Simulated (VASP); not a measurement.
# CdS (F-43m) in VASP: a series of runs

The runs below take CdS through single point, relaxation of cell and atoms, with PBE+D3(BJ).

All numbers are computed with VASP 6.6.1; they aren't measurements. Logs are shortened: lines on timing, memory, paths and dates and some standing lists are left out, and cuts for length are marked.

**1. The cell of the first run**

Symmetry: F-43m, No. 216, cubic system. The conventional cell has a = 5.840 Å, b = 5.840 Å, c = 5.840 Å, α = 90.00°, β = 90.00°, γ = 90.00°. Cd (site symmetry -43m) has 4 S at 2.53 Å within 3.3 Å. S (site symmetry -43m) has 4 Cd at 2.53 Å within 3.3 Å.

**2. Single point, PBE+D3(BJ)**

File INCAR:

```
ALGO = Normal ; EDIFF = 1E-6
ENCUT = 500 ; GGA = PE
GGA_COMPAT = F ; ISIF = 2
ISMEAR = 0 ; IVDW = 12
LASPH = T ; LCHARG = F
LREAL = F ; LWAVE = F
NBANDS = 16 ; NELM = 120
PREC = Accurate ; SIGMA = 0.1
```

File KPOINTS:

```
k-points
0
Gamma
  6 6 6
```

File POSCAR:

```
CdS
1.0
    0.0000000000      2.9200000000      2.9200000000
    2.9200000000      0.0000000000      2.9200000000
    2.9200000000      2.9200000000      0.0000000000
Cd S
1 1
Direct
    0.0000000000      0.0000000000      0.0000000000
    0.2500000000      0.2500000000      0.2500000000
```

Potentials or basis: VASP PAW PBE potentials, release 64 (Cd, S).

Command:

```
$ cat potpaw_PBE.64/Cd/POTCAR potpaw_PBE.64/S/POTCAR > POTCAR
$ mpirun -np 1 vasp_std > vasp.out
```

OUTCAR:

```text
EDIFF = 1E-6
   ENCUT = 500
   GGA = PE
   ISIF = 2
   ISMEAR = 0
   IVDW = 12
   LASPH = T
   LREAL = F
   NELM = 120
   PREC = Accurate
 IVDW          = 12

 ion  position               nearest neighbor table
   1  0.000  0.000  0.000-   2 2.53   2 2.53   2 2.53   2 2.53
   2  0.250  0.250  0.250-   1 2.53   1 2.53   1 2.53   1 2.53

  LATTYP: Found a face centered cubic cell.
 ALAT       =     5.8400000000

  Lattice vectors:

 A1 = (   0.0000000000,   2.9200000000,   2.9200000000)
 A2 = (   2.9200000000,   0.0000000000,   2.9200000000)
 A3 = (   2.9200000000,   2.9200000000,   0.0000000000)

Analysis of symmetry for initial positions (statically):
=====================================================================
 Subroutine PRICEL returns:
 Original cell was already a primitive cell.

 Routine SETGRP: Setting up the symmetry group for a
 face centered cubic supercell.

 Subroutine GETGRP returns: Found 24 space group operations
 (whereof 24 operations were pure point group operations)
 out of a pool of 48 trial point group operations.

The static configuration has the point symmetry T_d .

Analysis of symmetry for dynamics (positions and initial velocities):
=====================================================================
 Subroutine PRICEL returns:
 Original cell was already a primitive cell.

 Routine SETGRP: Setting up the symmetry group for a
 face centered cubic supercell.

 Subroutine GETGRP returns: Found 24 space group operations
 (whereof 24 operations were pure point group operations)
 out of a pool of 48 trial point group operations.

The dynamic configuration has the point symmetry T_d .

 Subroutine INISYM returns: Found 24 space group operations
 (whereof 24 operations are pure point group operations),
 and found     1 'primitive' translations

----------------------------------------------------------------------------------------

                                     Primitive cell

  volume of cell :      49.7942

  direct lattice vectors                    reciprocal lattice vectors
     0.000000000  2.920000000  2.920000000    -0.171232877  0.171232877  0.171232877
     2.920000000  0.000000000  2.920000000     0.171232877 -0.171232877  0.171232877
     2.920000000  2.920000000  0.000000000     0.171232877  0.171232877 -0.171232877

  length of vectors
     4.129503602  4.129503602  4.129503602     0.296584042  0.296584042  0.296584042

  position of ions in fractional coordinates (direct lattice)
     0.000000000  0.000000000  0.000000000
     0.250000000  0.250000000  0.250000000

  ion indices of the primitive-cell ions
   primitive index   ion index
                 1           1
                 2           2

----------------------------------------------------------------------------------------

 KPOINTS: k-points

Automatic generation of k-mesh.
 Grid dimensions read from file:
 generate k-points for:    6    6    6

 Generating k-lattice:

  Cartesian coordinates                     Fractional coordinates (reciprocal lattice)
    -0.028538813  0.028538813  0.028538813     0.166666667  0.000000000  0.000000000
     0.028538813 -0.028538813  0.028538813     0.000000000  0.166666667  0.000000000
     0.028538813  0.028538813 -0.028538813     0.000000000  0.000000000  0.166666667

  Length of vectors
     0.049430674  0.049430674  0.049430674

  Shift w.r.t. Gamma in fractional coordinates (k-lattice)
     0.000000000  0.000000000  0.000000000

 Subroutine IBZKPT returns following result:
 ===========================================

 Found     16 irreducible k-points:

 Following reciprocal coordinates:
            Coordinates               Weight
  0.000000  0.000000  0.000000      1.000000
  0.166667  0.000000  0.000000      8.000000
  0.333333  0.000000  0.000000      8.000000
  0.500000  0.000000  0.000000      4.000000
  0.166667  0.166667  0.000000      6.000000
  0.333333  0.166667  0.000000     24.000000
[... 8 lines left out ...]
 -0.333333  0.333333  0.166667     24.000000
 -0.333333  0.500000  0.166667     12.000000
   k-points           NKPTS =     16   k-points in BZ     NKDIM =     16   number of bands    NBANDS=     16
   number of dos      NEDOS =    301   number of ions     NIONS =      2
   total plane-waves  NPLWV =  27000
   dimension x,y,z NGX =    30 NGY =   30 NGZ =   30
   dimension x,y,z NGXF=    60 NGYF=   60 NGZF=   60
   ions per type =               1   1
   NGX,Y,Z   is equivalent  to a cutoff of  12.08, 12.08, 12.08 a.u.
   NGXF,Y,Z  is equivalent  to a cutoff of  24.15, 24.15, 24.15 a.u.
 SYSTEM =  unknown system
   PREC   = accura    normal or accurate (medium, high low for compatibility)
   ISTART =      0    job   : 0-new  1-cont  2-samecut
   ICHARG =      2    charge: 1-file 2-atom 10-const
   ISPIN  =      1    spin polarized calculation?
   LNONCOLLINEAR =      F non collinear calculations
   LSORBIT =      F    spin-orbit coupling
   LASPH  =      T    aspherical Exc in radial PAW
   ENCUT  =  500.0 eV  36.75 Ry    6.06 a.u.   7.53  7.53  7.53*2*pi/ulx,y,z
   NELM   =    120;   NELMIN=  2; NELMDL= -5     # of ELM steps
   EDIFF  = 0.1E-05   stopping-criterion for ELM
   LREAL  =      F    real-space projection
   EDIFFG = 0.1E-04   stopping-criterion for IOM
   NSW    =      0    number of steps for IOM
   IBRION =     -1    ionic relax: 0-MD 1-quasi-New 2-CG
   NFREE  =      0    steps in history (QN), initial steepest desc. (CG)
   ISIF   =      2    stress and relaxation
   ISYM   =      2    0-nonsym 1-usesym 2-fastsym
   POTIM  = 0.5000    time-step for ionic-motion
   TEBEG  =    0.0;   TEEND  =   0.0 temperature during run
   PSTRESS=    0.0 pullay stress
   NELECT =      18.0000    total number of electrons
   NUPDOWN=      -1.0000    fix difference up-down
   EMIN   =  10.00;   EMAX   =-10.00  energy-range for DOS
   EFERMI =   0.00;   METHOD = LEGACY
   ISMEAR =     0;   SIGMA  =   0.10  broadening in eV -4-tet -1-fermi 0-gaus
   EFERMI_NEDOS =   21; number of points for ismear=-14 and -15
   IALGO  =     38    algorithm
   IMIX   =      4    mixing-type and parameters
     AMIX     =   0.40;   BMIX     =  1.00
     AMIX_MAG =   1.60;   BMIX_MAG =  1.00
  volume/ion in A,a.u.               =      24.90       168.01
  Fermi-wavevector in a.u.,A,eV,Ry     =   1.166199  2.203797 18.504210  1.360021
  Thomas-Fermi vector in A             =   2.302716
   LORBIT       =      0    0 simple, 1 ext, 2 COOP (PROOUT), +10 PAW based schemes
   GGA     = PE    functional components
   LHFCALC =     F    Hartree Fock is set to
   AEXX    =    0.0000 exact exchange contribution
   IVDW    =    12    specifies the selected vdW correction
   LEPSILON=     F    determine dielectric tensor
   LRPA    =     F    only Hartree local field effects (RPA)
 non-spin polarized calculation
 Gauss-broadening in eV      SIGMA  =   0.10
  energy-cutoff  :      500.00
  volume of cell :       49.79
 maximum number of plane-waves:      1283
   NGX = 15   NGY = 15   NGZ = 15

 number of electron      18.0000001 magnetization

 Free energy of the ion-electron system (eV)
  ---------------------------------------------------
  ext. energy  EPLUGINS =         0.00000000
  ---------------------------------------------------
  free energy    TOTEN  =        -6.12245690 eV

  energy without entropy =       -6.12245690  energy(sigma->0) =       -6.12245690

 E-fermi :   1.7159     XC(G=0):  -9.1319

 val. band max:        1.2858883003   @ k =   0.0000   0.0000   0.0000
 cond. band min:       2.4264983696   @ k =   0.0000   0.0000   0.0000
 fundamental gap:      1.1406100693
 Fermi energy:         1.7158712695

 k-point     1 :       0.0000    0.0000    0.0000
  band No.  band energies     occupation
      1     -11.0617      2.00000
      2      -6.4314      2.00000
      3      -6.4314      2.00000
      4      -6.4314      2.00000
      5      -5.9566      2.00000
      6      -5.9566      2.00000
[... 8 lines left out ...]
     15      12.7598      0.00000
     16      12.7598      0.00000

 k-point     2 :       0.1667    0.0000    0.0000
  band No.  band energies     occupation
      1     -10.9564      2.00000
      2      -6.3940      2.00000
      3      -6.3940      2.00000
      4      -6.3320      2.00000
      5      -5.9573      2.00000
      6      -5.9573      2.00000
[... 8 lines left out ...]
     15      11.9764      0.00000
     16      13.1218      0.00000

 k-point     3 :       0.3333    0.0000    0.0000
  band No.  band energies     occupation
      1     -10.7447      2.00000
      2      -6.3331      2.00000
      3      -6.3331      2.00000
      4      -5.9635      2.00000
      5      -5.9400      2.00000
      6      -5.9400      2.00000
[... 8 lines left out ...]
     15      12.3938      0.00000
     16      12.3938      0.00000

 k-point     4 :       0.5000    0.0000    0.0000
  band No.  band energies     occupation
      1     -10.6397      2.00000
      2      -6.3121      2.00000
      3      -6.3121      2.00000
      4      -5.9192      2.00000
      5      -5.9192      2.00000
      6      -5.5796      2.00000
[... 8 lines left out ...]
     15      13.8275      0.00000
     16      13.8275      0.00000

 k-point     5 :       0.1667    0.1667    0.0000
  band No.  band energies     occupation
      1     -10.9217      2.00000
      2      -6.3555      2.00000
      3      -6.3555      2.00000
      4      -6.3523      2.00000
      5      -5.9809      2.00000
      6      -5.9351      2.00000
[... 8 lines left out ...]
     15      12.9370      0.00000
     16      14.6850      0.00000

 k-point     6 :       0.3333    0.1667    0.0000
  band No.  band energies     occupation
      1     -10.7466      2.00000
      2      -6.3158      2.00000
      3      -6.2827      2.00000
      4      -6.1256      2.00000
      5      -5.9323      2.00000
      6      -5.9156      2.00000
[... 8 lines left out ...]
     15      13.1494      0.00000
     16      14.2730      0.00000

 k-point     7 :       0.5000    0.1667    0.0000
  band No.  band energies     occupation
      1     -10.6081      2.00000
      2      -6.2898      2.00000
      3      -6.2544      2.00000
      4      -5.9870      2.00000
      5      -5.9131      2.00000
      6      -5.5622      2.00000
[... 8 lines left out ...]
     15      13.8819      0.00000
     16      14.1678      0.00000

 k-point     8 :      -0.3333    0.1667    0.0000
  band No.  band energies     occupation
      1     -10.6424      2.00000
      2      -6.2903      2.00000
      3      -6.2799      2.00000
      4      -5.9608      2.00000
      5      -5.9544      2.00000
      6      -5.6811      2.00000
[... 8 lines left out ...]
     15      13.3957      0.00000
     16      14.1996      0.00000

 k-point     9 :      -0.1667    0.1667    0.0000
  band No.  band energies     occupation
      1     -10.8161      2.00000
      2      -6.3497      2.00000
      3      -6.3274      2.00000
      4      -6.1672      2.00000
      5      -5.9758      2.00000
      6      -5.9206      2.00000
[... 8 lines left out ...]
     15      12.6314      0.00000
     16      14.6675      0.00000

 k-point    10 :       0.3333    0.3333    0.0000
  band No.  band energies     occupation
      1     -10.6441      2.00000
      2      -6.2076      2.00000
      3      -6.1840      2.00000
      4      -6.1840      2.00000
      5      -5.8920      2.00000
      6      -5.8480      2.00000
[... 8 lines left out ...]
     15      13.3712      0.00000
     16      16.7289      0.00000

 k-point    11 :       0.5000    0.3333    0.0000
  band No.  band energies     occupation
      1     -10.5430      2.00000
      2      -6.2254      2.00000
      3      -6.1390      2.00000
      4      -6.0889      2.00000
      5      -5.8913      2.00000
      6      -5.5310      2.00000
[... 8 lines left out ...]
     15      13.9879      0.00000
     16      14.9538      0.00000

 k-point    12 :      -0.3333    0.3333    0.0000
  band No.  band energies     occupation
      1     -10.5432      2.00000
      2      -6.2520      2.00000
      3      -6.1800      2.00000
      4      -6.0065      2.00000
      5      -5.9343      2.00000
      6      -5.4070      2.00000
[... 8 lines left out ...]
     15      12.6605      0.00000
     16      15.9622      0.00000

 k-point    13 :       0.5000    0.5000    0.0000
  band No.  band energies     occupation
      1     -10.5094      2.00000
      2      -6.2189      2.00000
      3      -6.0858      2.00000
      4      -6.0858      2.00000
      5      -5.8703      2.00000
      6      -5.5152      2.00000
[... 8 lines left out ...]
     15      13.6494      0.00000
     16      14.7744      0.00000

 k-point    14 :       0.5000    0.3333    0.1667
  band No.  band energies     occupation
      1     -10.6099      2.00000
      2      -6.2440      2.00000
      3      -6.2360      2.00000
      4      -6.0518      2.00000
      5      -5.9173      2.00000
      6      -5.6670      2.00000
[... 8 lines left out ...]
     15      14.2870      0.00000
     16      14.5078      0.00000

 k-point    15 :      -0.3333    0.3333    0.1667
  band No.  band energies     occupation
      1     -10.5432      2.00000
      2      -6.2400      2.00000
      3      -6.1977      2.00000
      4      -5.9968      2.00000
      5      -5.9383      2.00000
      6      -5.4049      2.00000
[... 8 lines left out ...]
     15      13.7620      0.00000
     16      14.5984      0.00000

 k-point    16 :      -0.3333    0.5000    0.1667
  band No.  band energies     occupation
      1     -10.5106      2.00000
      2      -6.2046      2.00000
      3      -6.1613      2.00000
      4      -6.0335      2.00000
      5      -5.9149      2.00000
      6      -5.3747      2.00000
[... 8 lines left out ...]
     15      14.4767      0.00000
     16      14.5929      0.00000

------------------------ aborting loop because EDIFF is reached ----------------------------------------

 Edisp (eV)   -0.61082

 E8    (eV) :    -0.2489

  FORCE on cell =-STRESS in cart. coord.  units (eV):
  Direction    XX          YY          ZZ          XY          YZ          ZX
  --------------------------------------------------------------------------------------
  -------------------------------------------------------------------------------------
  Total       0.23216     0.23216     0.23216     0.00000     0.00000    -0.00000
  in kB       7.47009     7.47009     7.47009     0.00000     0.00000    -0.00000
  external pressure =        7.47 kB  Pullay stress =        0.00 kB

 VOLUME and BASIS-vectors are now :
 -----------------------------------------------------------------------------
  energy-cutoff  :      500.00
  volume of cell :       49.79
      direct lattice vectors                 reciprocal lattice vectors
     0.000000000  2.920000000  2.920000000    -0.171232877  0.171232877  0.171232877
     2.920000000  0.000000000  2.920000000     0.171232877 -0.171232877  0.171232877
     2.920000000  2.920000000  0.000000000     0.171232877  0.171232877 -0.171232877

 POSITION                                       TOTAL-FORCE (eV/Angst)
 -----------------------------------------------------------------------------------
      0.00000      0.00000      0.00000         0.000000      0.000000     -0.000000
      1.46000      1.46000      1.46000        -0.000000     -0.000000      0.000000
 -----------------------------------------------------------------------------------
    total drift:                                0.000000      0.000000      0.000000

  FREE ENERGIE OF THE ION-ELECTRON SYSTEM (eV)
  ---------------------------------------------------
  free  energy   TOTEN  =        -6.7332767000 eV

  energy  without entropy=       -6.7332767000  energy(sigma->0) =       -6.73327670
```

Wall time 22 s (1 thread of Intel Xeon Platinum 8259CL at 2.50GHz (Skylake/Cascade Lake), shared host); peak memory 0.17 GiB.

What came out:

```
Free energy                : -6.7333 eV
Pressure                   : 0.7 GPa
Band gap on the k mesh     : 1.14 eV
Dispersion energy per atom : -0.305 eV
```

**3. Single point, PBE+D3(BJ)**

This run uses another cell than the first one, of 25.06 Å³/atom.

File INCAR:

```
PREC = Accurate ; ENCUT = 500
EDIFF = 1E-6 ; ISMEAR = 0
SIGMA = 0.02 ; LREAL = False
LASPH = True ; NELM = 120
ALGO = Normal ; ISIF = 2
LWAVE = False ; LCHARG = False
GGA = PE ; IVDW = 12
NBANDS = 16 ; GGA_COMPAT = False
```

File KPOINTS:

```
Automatic mesh
0
Gamma
  8 8 8
```

File POSCAR:

```
CdS
1.0
    0.0000000000      2.9264805383      2.9264805383
    2.9264805383      0.0000000000      2.9264805383
    2.9264805383      2.9264805383      0.0000000000
Cd S
1 1
Direct
    0.0000000000      0.0000000000      0.0000000000
    0.2500000000      0.2500000000      0.2500000000
```

Potentials or basis: VASP PAW PBE potentials, release 64 (Cd, S).

Command:

```
$ cat potpaw_PBE.64/Cd/POTCAR potpaw_PBE.64/S/POTCAR > POTCAR
$ mpirun -np 1 vasp_std > vasp.out
```

Run time: 39 s. Hardware: 1 thread of Intel Xeon Platinum 8259CL at 2.50GHz (Skylake/Cascade Lake), shared host; peak memory 0.18 GiB.

Results (log left out):

```yaml
Free_energy: -6.7367 eV
Pressure: 0.3 GPa
Band_gap_on_the_k_mesh: 1.13 eV
Dispersion_energy_per_atom: -0.303 eV
```

Levels at points of the mesh, in eV from the valence-band top:
| k point | band 5 | band 6 | band 7 | band 8 | band 9 | band 10 | band 11 | band 12 | band 13 | band 14 |
| --- | --- | --- | --- | --- | --- | --- | --- | --- | --- | --- |
| (0.00, 0.00, 0.00) | -7.23 | -7.23 | 0.00 | 0.00 | 0.00 | 1.13 | 6.55 | 6.55 | 6.55 | 11.38 |
| (0.50, 0.00, 0.00) | -7.19 | -6.85 | -4.34 | -0.74 | -0.74 | 3.00 | 7.01 | 7.01 | 7.45 | 11.06 |
| (0.50, 0.50, 0.00) | -7.14 | -6.79 | -3.91 | -1.84 | -1.84 | 3.57 | 4.34 | 9.19 | 10.72 | 10.72 |

**4. Single point, PBE+D3(BJ)**

This run uses another cell than the first one, of 25.06 Å³/atom.

File INCAR:

```
SYSTEM = CdS
PREC = Accurate ; ENCUT = 500
EDIFF = 1E-6 ; ISMEAR = 0
SIGMA = 0.02 ; LREAL = .FALSE.
LASPH = .TRUE. ; NELM = 120
ALGO = Normal ; ISIF = 2
LWAVE = .FALSE. ; LCHARG = .FALSE.
GGA = PE ; IVDW = 12
NBANDS = 16 ; GGA_COMPAT = .FALSE.
```

File KPOINTS:

```
regular mesh
0
G
  8 8 8
  0 0 0
```

POSCAR is that of step 3.

Command:

```
$ cat potpaw_PBE.64/Cd/POTCAR potpaw_PBE.64/S/POTCAR > POTCAR
$ mpirun -np 1 vasp_std > vasp.out
```

Wall time 42 s (1 thread of Intel Xeon Platinum 8259CL at 2.50GHz (Skylake/Cascade Lake), shared host); peak memory 0.18 GiB.

The run converged. Its results:

```
Free energy                : -6.7367 eV
Pressure                   : 0.3 GPa
Band gap on the k mesh     : 1.13 eV
Dispersion energy per atom : -0.303 eV
```

Levels at points of the mesh, in eV from the valence-band top:
```csv
k point,band 6,band 7,band 8,band 9,band 10,band 11,band 12,band 13
"(0.00, 0.00, 0.00)",-7.23,0.00,0.00,0.00,1.13,6.55,6.55,6.55
"(0.50, 0.00, 0.00)",-6.85,-4.34,-0.74,-0.74,3.00,7.01,7.01,7.45
"(0.50, 0.50, 0.00)",-6.79,-3.91,-1.84,-1.84,3.57,4.34,9.19,10.72
```

(Part 1 of 2 ends here.)
